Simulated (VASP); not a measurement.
# CdS in VASP: further runs

CdS is run at these levels: r2SCAN; tasks: single point.

All numbers are computed with VASP 6.6.1; they aren't measurements. Logs are shortened: lines on timing, memory, paths and dates and some standing lists are left out, and cuts for length are marked.

## (1) The cell of the first run

Symmetry: F-43m, No. 216, cubic system. Conventional cell: a = 5.879 Å, b = 5.879 Å, c = 5.879 Å, α = 90.00°, β = 90.00°, γ = 90.00°. Within 3.4 Å of Cd (site symmetry -43m) lie 4 S at 2.55 Å. Within 3.4 Å of S (site symmetry -43m) lie 4 Cd at 2.55 Å.

## (2) Single point, r2SCAN

POSCAR reads:

```
CdS
1.0
    0.0000000000      2.9392750189      2.9392750189
    2.9392750189      0.0000000000      2.9392750189
    2.9392750189      2.9392750189      0.0000000000
Cd S
1 1
Direct
    0.0000000000      0.0000000000      0.0000000000
    0.7500000000      0.7500000000      0.7500000000
```

INCAR.step1 reads:

```
PREC = Accurate ; ENCUT = 550
ISMEAR = 0 ; SIGMA = 0.01
LREAL = F ; LASPH = T
NELM = 120 ; NBANDS = 16
GGA = PE ; ALGO = Normal
EDIFF = 1E-5 ; LWAVE = T
LCHARG = F ; GGA_COMPAT = F
```

INCAR.step2 reads:

```
PREC = Accurate ; ENCUT = 550
EDIFF = 1E-6 ; ISMEAR = 0
SIGMA = 0.01 ; LREAL = F
LASPH = T ; NELM = 120
ALGO = Normal ; ISIF = 2
LWAVE = F ; LCHARG = F
METAGGA = R2SCAN ; LMIXTAU = T
NBANDS = 16 ; ISTART = 1
GGA_COMPAT = F
```

KPOINTS reads:

```
regular mesh
0
Gamma
  8 8 8
```

Potentials or basis: VASP PAW PBE potentials, release 64 (Cd, S).

Command:

```console
$ cat potpaw_PBE.64/Cd/POTCAR potpaw_PBE.64/S/POTCAR > POTCAR
$ cp INCAR.step1 INCAR
$ mpirun -np 1 vasp_std > vasp.out
$ cp INCAR.step2 INCAR
$ mpirun -np 1 vasp_std > vasp.out
```

OUTCAR:

```text
PREC = Accurate
   ENCUT = 550
   EDIFF = 1E-6
   ISMEAR = 0
   LREAL = F
   LASPH = T
   NELM = 120
   ISIF = 2
   METAGGA = R2SCAN
   ISTART = 1

 ion  position               nearest neighbor table
   1  0.000  0.000  0.000-   2 2.55   2 2.55   2 2.55   2 2.55
   2  0.750  0.750  0.750-   1 2.55   1 2.55   1 2.55   1 2.55

  LATTYP: Found a face centered cubic cell.
 ALAT       =     5.8785500378

  Lattice vectors:

 A1 = (   0.0000000000,   2.9392750189,   2.9392750189)
 A2 = (   2.9392750189,   0.0000000000,   2.9392750189)
 A3 = (   2.9392750189,   2.9392750189,   0.0000000000)

Analysis of symmetry for initial positions (statically):
=====================================================================
 Subroutine PRICEL returns:
 Original cell was already a primitive cell.

 Routine SETGRP: Setting up the symmetry group for a
 face centered cubic supercell.

 Subroutine GETGRP returns: Found 24 space group operations
 (whereof 24 operations were pure point group operations)
 out of a pool of 48 trial point group operations.

The static configuration has the point symmetry T_d .

Analysis of symmetry for dynamics (positions and initial velocities):
=====================================================================
 Subroutine PRICEL returns:
 Original cell was already a primitive cell.

 Routine SETGRP: Setting up the symmetry group for a
 face centered cubic supercell.

 Subroutine GETGRP returns: Found 24 space group operations
 (whereof 24 operations were pure point group operations)
 out of a pool of 48 trial point group operations.

The dynamic configuration has the point symmetry T_d .

 Subroutine INISYM returns: Found 24 space group operations
 (whereof 24 operations are pure point group operations),
 and found     1 'primitive' translations

----------------------------------------------------------------------------------------

                                     Primitive cell

  volume of cell :      50.7868

  direct lattice vectors                    reciprocal lattice vectors
     0.000000000  2.939275019  2.939275019    -0.170109975  0.170109975  0.170109975
     2.939275019  0.000000000  2.939275019     0.170109975 -0.170109975  0.170109975
     2.939275019  2.939275019  0.000000000     0.170109975  0.170109975 -0.170109975

  length of vectors
     4.156762595  4.156762595  4.156762595     0.294639120  0.294639120  0.294639120

  position of ions in fractional coordinates (direct lattice)
     0.000000000  0.000000000  0.000000000
     0.750000000  0.750000000  0.750000000

  ion indices of the primitive-cell ions
   primitive index   ion index
                 1           1
                 2           2

----------------------------------------------------------------------------------------

 KPOINTS: regular mesh

Automatic generation of k-mesh.
 Grid dimensions read from file:
 generate k-points for:    8    8    8

 Generating k-lattice:

  Cartesian coordinates                     Fractional coordinates (reciprocal lattice)
    -0.021263747  0.021263747  0.021263747     0.125000000  0.000000000  0.000000000
     0.021263747 -0.021263747  0.021263747     0.000000000  0.125000000  0.000000000
     0.021263747  0.021263747 -0.021263747     0.000000000  0.000000000  0.125000000

  Length of vectors
     0.036829890  0.036829890  0.036829890

  Shift w.r.t. Gamma in fractional coordinates (k-lattice)
     0.000000000  0.000000000  0.000000000

 Subroutine IBZKPT returns following result:
 ===========================================

 Found     29 irreducible k-points:

 Following reciprocal coordinates:
            Coordinates               Weight
  0.000000  0.000000  0.000000      1.000000
  0.125000  0.000000  0.000000      8.000000
  0.250000  0.000000  0.000000      8.000000
  0.375000  0.000000  0.000000      8.000000
  0.500000  0.000000  0.000000      4.000000
  0.125000  0.125000  0.000000      6.000000
[... 16 lines left out ...]
  0.500000  0.250000  0.125000     48.000000
 -0.375000  0.250000  0.125000     24.000000
 [... further k-points ...]
   k-points           NKPTS =     29   k-points in BZ     NKDIM =     29   number of bands    NBANDS=     16
   number of dos      NEDOS =    301   number of ions     NIONS =      2
   total plane-waves  NPLWV =  32768
   dimension x,y,z NGX =    32 NGY =   32 NGZ =   32
   dimension x,y,z NGXF=    64 NGYF=   64 NGZF=   64
   ions per type =               1   1
   NGX,Y,Z   is equivalent  to a cutoff of  12.80, 12.80, 12.80 a.u.
   NGXF,Y,Z  is equivalent  to a cutoff of  25.60, 25.60, 25.60 a.u.
 SYSTEM =  unknown system
   PREC   = accura    normal or accurate (medium, high low for compatibility)
   ISTART =      1    job   : 0-new  1-cont  2-samecut
   ICHARG =      0    charge: 1-file 2-atom 10-const
   ISPIN  =      1    spin polarized calculation?
   LNONCOLLINEAR =      F non collinear calculations
   LSORBIT =      F    spin-orbit coupling
   LASPH  =      T    aspherical Exc in radial PAW
   ENCUT  =  550.0 eV  40.42 Ry    6.36 a.u.   7.95  7.95  7.95*2*pi/ulx,y,z
   NELM   =    120;   NELMIN=  2; NELMDL=  0     # of ELM steps
   EDIFF  = 0.1E-05   stopping-criterion for ELM
   LREAL  =      F    real-space projection
   EDIFFG = 0.1E-04   stopping-criterion for IOM
   NSW    =      0    number of steps for IOM
   IBRION =     -1    ionic relax: 0-MD 1-quasi-New 2-CG
   NFREE  =      0    steps in history (QN), initial steepest desc. (CG)
   ISIF   =      2    stress and relaxation
   ISYM   =      2    0-nonsym 1-usesym 2-fastsym
   POTIM  = 0.5000    time-step for ionic-motion
   TEBEG  =    0.0;   TEEND  =   0.0 temperature during run
   PSTRESS=    0.0 pullay stress
   NELECT =      18.0000    total number of electrons
   NUPDOWN=      -1.0000    fix difference up-down
   EMIN   =  10.00;   EMAX   =-10.00  energy-range for DOS
   EFERMI =   0.00;   METHOD = LEGACY
   ISMEAR =     0;   SIGMA  =   0.01  broadening in eV -4-tet -1-fermi 0-gaus
   EFERMI_NEDOS =   21; number of points for ismear=-14 and -15
   IALGO  =     38    algorithm
   IMIX   =      4    mixing-type and parameters
     AMIX     =   0.40;   BMIX     =  1.00
     AMIX_MAG =   1.60;   BMIX_MAG =  1.00
  volume/ion in A,a.u.               =      25.39       171.36
  Fermi-wavevector in a.u.,A,eV,Ry     =   1.158552  2.189345 18.262314  1.342242
  Thomas-Fermi vector in A             =   2.295153
   LORBIT       =      0    0 simple, 1 ext, 2 COOP (PROOUT), +10 PAW based schemes
   METAGGA = R2SCAN    functional components
   LHFCALC =     F    Hartree Fock is set to
   AEXX    =    0.0000 exact exchange contribution
   IVDW    =     0    specifies the selected vdW correction
   LEPSILON=     F    determine dielectric tensor
   LRPA    =     F    only Hartree local field effects (RPA)
 non-spin polarized calculation
 Gauss-broadening in eV      SIGMA  =   0.01
  energy-cutoff  :      550.00
  volume of cell :       50.79
 maximum number of plane-waves:      1524
   NGX = 15   NGY = 15   NGZ = 15

 number of electron      18.0000005 magnetization

 Free energy of the ion-electron system (eV)
  ---------------------------------------------------
  ext. energy  EPLUGINS =         0.00000000
  ---------------------------------------------------
  free energy    TOTEN  =       -29.68594966 eV

  energy without entropy =      -29.68594966  energy(sigma->0) =      -29.68594966

 E-fermi :   0.9466     XC(G=0):  -9.6187

 val. band max:        0.8519181389   @ k =   0.0000   0.0000   0.0000
 cond. band min:       2.3901413552   @ k =   0.0000   0.0000   0.0000
 fundamental gap:      1.5382232163
 Fermi energy:         0.9465651604

 k-point     1 :       0.0000    0.0000    0.0000
  band No.  band energies     occupation
      1     -11.8789      2.00000
      2      -7.0339      2.00000
      3      -7.0339      2.00000
      4      -7.0339      2.00000
      5      -6.5534      2.00000
      6      -6.5534      2.00000
[... 8 lines left out ...]
     15      12.8273      0.00000
     16      12.8273      0.00000

 k-point     2 :       0.1250    0.0000    0.0000
  band No.  band energies     occupation
      1     -11.8195      2.00000
      2      -7.0117      2.00000
      3      -7.0117      2.00000
      4      -6.9768      2.00000
      5      -6.5543      2.00000
      6      -6.5543      2.00000
[... 8 lines left out ...]
     15      12.1978      0.00000
     16      13.2641      0.00000

 k-point     3 :       0.2500    0.0000    0.0000
  band No.  band energies     occupation
      1     -11.6752      2.00000
      2      -6.9632      2.00000
      3      -6.9632      2.00000
      4      -6.7787      2.00000
      5      -6.5490      2.00000
      6      -6.5490      2.00000
[... 8 lines left out ...]
     15      11.9661      0.00000
     16      12.5389      0.00000

 k-point     4 :       0.3750    0.0000    0.0000
  band No.  band energies     occupation
      1     -11.5311      2.00000
      2      -6.9249      2.00000
      3      -6.9249      2.00000
      4      -6.5303      2.00000
      5      -6.5303      2.00000
      6      -6.4296      2.00000
[... 8 lines left out ...]
     15      12.8810      0.00000
     16      12.8811      0.00000
[... 324 lines left out ...]
 k-point    22 :       0.3750    0.2500    0.1250
  band No.  band energies     occupation
      1     -11.5694      2.00000
      2      -6.9105      2.00000
      3      -6.8844      2.00000
      4      -6.7108      2.00000
      5      -6.5445      2.00000
      6      -6.4949      2.00000
[... 8 lines left out ...]
     15      13.4082      0.00000
     16      15.1460      0.00000

 k-point    23 :       0.5000    0.2500    0.1250
  band No.  band energies     occupation
      1     -11.4559      2.00000
      2      -6.8729      2.00000
      3      -6.8494      2.00000
      4      -6.6145      2.00000
      5      -6.5209      2.00000
      6      -6.2688      2.00000
[... 8 lines left out ...]
     15      14.2457      0.00000
     16      14.5197      0.00000

 k-point    24 :      -0.3750    0.2500    0.1250
  band No.  band energies     occupation
      1     -11.4096      2.00000
      2      -6.8665      2.00000
      3      -6.8330      2.00000
      4      -6.5770      2.00000
      5      -6.5277      2.00000
      6      -6.0793      2.00000
[... 8 lines left out ...]
     15      13.6661      0.00000
     16      14.6119      0.00000

 [... further k-points ...]
[... 5 lines left out ...]
  --------------------------------------------------------------------------------------
  -------------------------------------------------------------------------------------
  Total        0.0849370      0.0849370      0.0849370     -0.0000000      0.0000000      0.0000000
  in kB        2.6795190      2.6795190      2.6795190     -0.0000000      0.0000000      0.0000000
  external PRESSURE =       2.6795190 kB  Pullay stress =       0.0000000 kB

 VOLUME and BASIS-vectors are now :
 -----------------------------------------------------------------------------
  energy-cutoff  :      550.00
  volume of cell :       50.79
      direct lattice vectors                 reciprocal lattice vectors
     0.000000000  2.939275019  2.939275019    -0.170109975  0.170109975  0.170109975
     2.939275019  0.000000000  2.939275019     0.170109975 -0.170109975  0.170109975
     2.939275019  2.939275019  0.000000000     0.170109975  0.170109975 -0.170109975

 POSITION                                       TOTAL-FORCE (eV/Angst)
 -----------------------------------------------------------------------------------
      0.00000      0.00000      0.00000         0.000000     -0.000000      0.000000
      4.40891      4.40891      4.40891        -0.000000      0.000000     -0.000000
 -----------------------------------------------------------------------------------
    total drift:                               -0.000000     -0.000000     -0.000000

  FREE ENERGIE OF THE ION-ELECTRON SYSTEM (eV)
  ---------------------------------------------------
  free  energy   TOTEN  =       -29.6859496623 eV

  energy  without entropy=      -29.6859496623  energy(sigma->0) =      -29.68594966
```

Wall time 57 s (1 thread of Intel Xeon 8481C, shared host); peak memory 0.19 GiB.

What came out:

```
Free energy            : -29.6859 eV
Pressure               : 0.3 GPa
Band gap on the k mesh : 1.54 eV
```

Levels at points of the mesh, in eV from the valence-band top:
```
           k point  band 6  band 7  band 8  band 9  band 10  band 11  band 12  band 13
(0.00, 0.00, 0.00)   -7.41    0.00    0.00    0.00     1.54     7.08     7.08     7.08
(0.50, 0.00, 0.00)   -7.04   -4.32   -0.73   -0.73     3.44     7.48     7.48     7.83
(0.50, 0.50, 0.00)   -6.97   -3.87   -1.84   -1.84     3.88     4.73     9.69    11.40
```

Caveat: the PAW data sets were made with another functional, which shifts forces and pressure a little. r2SCAN opens gaps a little over a GGA but as a rule still falls short of measured ones.

## (3) Single point, r2SCAN (equal xy, yz and zx engineering shears of -0.5 %)

POSCAR reads:

```
CdS
1.0
   -0.0146963751      2.9319268313      2.9319268313
    2.9319268313     -0.0146963751      2.9319268313
    2.9319268313      2.9319268313     -0.0146963751
Cd S
1 1
Direct
    0.0005584499      0.0005584499      0.0005584499
    0.7494415501      0.7494415501      0.7494415501
```

INCAR.step1 reads:

```
SYSTEM = CdS
PREC = Accurate ; ENCUT = 550
ISMEAR = 0 ; SIGMA = 0.01
LREAL = .False. ; LASPH = .True.
NELM = 120 ; NBANDS = 16
GGA = PE ; ALGO = Normal
EDIFF = 1E-5 ; LWAVE = .True.
LCHARG = .False. ; GGA_COMPAT = .False.
```

INCAR.step2 reads:

```
SYSTEM = CdS
PREC = Accurate ; ENCUT = 550
EDIFF = 1E-6 ; ISMEAR = 0
SIGMA = 0.01 ; LREAL = .False.
LASPH = .True. ; NELM = 120
ALGO = Normal ; ISIF = 2
LWAVE = .False. ; LCHARG = .True.
METAGGA = R2SCAN ; LMIXTAU = .True.
LELF = .True. ; LVHAR = .True.
NBANDS = 16 ; ISTART = 1
GGA_COMPAT = .False.
```

KPOINTS reads:

```
regular mesh
0
Gamma
  8 8 8
  0 0 0
```

Potentials or basis: VASP PAW PBE potentials, release 64 (Cd, S).

Command:

```console
$ cat potpaw_PBE.64/Cd/POTCAR potpaw_PBE.64/S/POTCAR > POTCAR
$ cp INCAR.step1 INCAR
$ mpirun -np 1 vasp_std > vasp.out
$ cp INCAR.step2 INCAR
$ mpirun -np 1 vasp_std > vasp.out
```

It took 3.2 min on 1 thread of Intel Xeon 8481C, shared host; peak memory 0.22 GiB.

It converged, with:

```yaml
Free_energy: -29.6856 eV
Pressure: 0.3 GPa
Band_gap_on_the_k_mesh: 1.52 eV
```

Stress tensor (GPa, compression positive):
```
0.27 0.13 0.13
0.13 0.27 0.13
0.13 0.13 0.27
```

Levels at points of the mesh, in eV from the valence-band top:
```csv
k point,band 6,band 7,band 8,band 9,band 10,band 11,band 12,band 13
"(0.00, 0.00, 0.00)",-7.42,-0.03,-0.03,0.00,1.52,7.03,7.03,7.12
"(0.50, 0.00, 0.00)",-7.06,-4.35,-0.76,-0.73,3.44,7.47,7.48,7.80
"(0.50, 0.50, 0.00)",-6.99,-3.89,-1.88,-1.84,3.86,4.71,9.66,11.38
"(0.50, 0.50, 0.50)",-7.05,-4.32,-0.77,-0.77,3.37,7.42,7.42,7.83
```

Caveat: the cell differs from its parent crystal (equal xy, yz and zx engineering shears of -0.5 %); the PAW data sets were made with another functional, which shifts forces and pressure a little.

## (4) Single point, r2SCAN (equal xy, yz and zx engineering shears of +0.5 %)

POSCAR reads:

```
CdS
1.0
    0.0146963751      2.9466232064      2.9466232064
    2.9466232064      0.0146963751      2.9466232064
    2.9466232064      2.9466232064      0.0146963751
Cd S
1 1
Direct
   -0.0005497850     -0.0005497850     -0.0005497850
    0.7505497850      0.7505497850      0.7505497850
```

INCAR.step1 reads:

```
PREC = Accurate
ENCUT = 550
ISMEAR = 0
SIGMA = 0.01
LREAL = False
LASPH = True
NELM = 120
NBANDS = 16
GGA = PE
ALGO = Normal
EDIFF = 1E-5
LWAVE = True
LCHARG = False
GGA_COMPAT = False
```

INCAR.step2 reads:

```
PREC = Accurate
ENCUT = 550
EDIFF = 1E-6
ISMEAR = 0
SIGMA = 0.01
LREAL = False
LASPH = True
NELM = 120
ALGO = Normal
ISIF = 2
LWAVE = False
LCHARG = True
METAGGA = R2SCAN
LMIXTAU = True
LELF = True
LVHAR = True
NBANDS = 16
ISTART = 1
GGA_COMPAT = False
```

KPOINTS reads:

```
Automatic mesh
0
Gamma
  8 8 8
```

Command:

```console
$ cat potpaw_PBE.64/Cd/POTCAR potpaw_PBE.64/S/POTCAR > POTCAR
$ cp INCAR.step1 INCAR
$ mpirun -np 1 vasp_std > vasp.out
$ cp INCAR.step2 INCAR
$ mpirun -np 1 vasp_std > vasp.out
```

Wall time 3.6 min (1 thread of Intel Xeon 8481C, shared host); peak memory 0.22 GiB.

Results (log left out):

| Quantity | Value |
| --- | --- |
| Free energy | -29.6856 eV |
| Pressure | 0.3 GPa |
| Band gap on the k mesh | 1.53 eV |

Stress tensor (GPa, compression positive):
```
 0.27 -0.13 -0.13
-0.13  0.27 -0.13
-0.13 -0.13  0.27
```

Levels at points of the mesh, in eV from the valence-band top:
| k point | band 7 | band 8 | band 9 | band 10 | band 11 | band 12 |
| --- | --- | --- | --- | --- | --- | --- |
| (0.00, 0.00, 0.00) | -0.03 | 0.00 | 0.00 | 1.53 | 7.01 | 7.10 |
| (0.50, 0.00, 0.00) | -4.32 | -0.77 | -0.73 | 3.41 | 7.45 | 7.46 |
| (0.50, 0.50, 0.00) | -3.88 | -1.87 | -1.83 | 3.87 | 4.72 | 9.67 |
| (0.50, 0.50, 0.50) | -4.35 | -0.73 | -0.73 | 3.48 | 7.51 | 7.51 |

Caveat: the cell differs from its parent crystal (equal xy, yz and zx engineering shears of +0.5 %); the PAW data sets were made with another functional, which shifts forces and pressure a little.

## (5) Single point, r2SCAN

This run uses another cell than the first one, of 25.01 Å³/atom.

POSCAR reads:

```
CdS
1.0
    0.0000000000      2.9245786438      2.9245786438
    2.9245786438      0.0000000000      2.9245786438
    2.9245786438      2.9245786438      0.0000000000
Cd S
1 1
Direct
    0.0000000000      0.0000000000      0.0000000000
    0.7500000000      0.7500000000      0.7500000000
```

INCAR.step1 reads:

```
SYSTEM = CdS
ALGO = Normal
EDIFF = 1E-5
ENCUT = 550
GGA = PE
GGA_COMPAT = .FALSE.
ISMEAR = 0
LASPH = .TRUE.
LCHARG = .FALSE.
LREAL = .FALSE.
LWAVE = .TRUE.
NBANDS = 16
NELM = 120
PREC = Accurate
SIGMA = 0.01
```

INCAR.step2 reads:

```
SYSTEM = CdS
ALGO = Normal
EDIFF = 1E-6
ENCUT = 550
GGA_COMPAT = .FALSE.
ISIF = 2
ISMEAR = 0
ISTART = 1
LASPH = .TRUE.
LCHARG = .TRUE.
LELF = .TRUE.
LMIXTAU = .TRUE.
LREAL = .FALSE.
LVHAR = .TRUE.
LWAVE = .FALSE.
METAGGA = R2SCAN
NBANDS = 16
NELM = 120
PREC = Accurate
SIGMA = 0.01
```

KPOINTS reads:

```
k-points
0
G
  8 8 8
  0 0 0
```

Command:

```console
$ cat potpaw_PBE.64/Cd/POTCAR potpaw_PBE.64/S/POTCAR > POTCAR
$ cp INCAR.step1 INCAR
$ mpirun -np 1 vasp_std > vasp.out
$ cp INCAR.step2 INCAR
$ mpirun -np 1 vasp_std > vasp.out
```

It took 62 s on 1 thread of Intel Xeon (Emerald Rapids), shared host; peak memory 0.19 GiB.

It converged, with:

| Item | Value |
| --- | --- |
| Free energy | -29.6823 eV |
| Pressure | 1.2 GPa |
| Band gap on the k mesh | 1.57 eV |

Levels at points of the mesh, in eV from the valence-band top:
```
           k point  band 5  band 6  band 7  band 8  band 9  band 10  band 11  band 12  band 13  band 14
(0.00, 0.00, 0.00)   -7.44   -7.44    0.00    0.00    0.00     1.57     7.08     7.08     7.08    11.91
(0.50, 0.00, 0.00)   -7.40   -7.06   -4.41   -0.76   -0.76     3.46     7.48     7.48     7.88    11.55
(0.50, 0.50, 0.00)   -7.35   -6.99   -3.94   -1.90   -1.90     3.86     4.75     9.76    11.50    11.50
```

Caveat: the PAW data sets were made with another functional, which shifts forces and pressure a little. r2SCAN opens gaps a little over a GGA but as a rule still falls short of measured ones.

(Part 1 of 2 ends here.)
